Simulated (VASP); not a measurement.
A run of VASP 6.6.1:

File INCAR:

```
PREC = Accurate
ENCUT = 600
EDIFF = 1E-6
ISMEAR = 0
SIGMA = 0.02
LREAL = False
LASPH = True
NELM = 120
ALGO = Normal
ISIF = 2
LWAVE = False
LCHARG = False
GGA = PS
NBANDS = 16
GGA_COMPAT = False
```

The input KPOINTS:

```
regular mesh
0
Gamma
  6 4 6
```

POSCAR

```
MgS
1.0
    3.9962471112      0.0000000000      0.0000000000
    0.0000000000      5.6515469278      0.0000000000
    0.0000000000      0.0000000000      3.9962471753
Mg S
2 2
Direct
    0.0000000000      0.0000000000      0.0000000000
    0.5000000000      0.5000000000      0.4999970000
    0.5000000000      0.2500000000      0.0000000000
    0.0000000000      0.7500000000      0.4999970000
```

Potentials or basis: VASP PAW PBE potentials, release 64 (Mg, S).

Run with:

```console
$ cat potpaw_PBE.64/Mg/POTCAR potpaw_PBE.64/S/POTCAR > POTCAR
$ mpirun -np 1 vasp_std > vasp.out
```

Hardware: 1 thread of Intel Xeon 8481C, on a shared host.

**Question.** How long does it take, and how much memory?

**Answer.** Run time: 42 s on 1 thread of Intel Xeon 8481C (shared host), peak memory 0.23 GiB. Counts: scf iterations 13, k points 30.
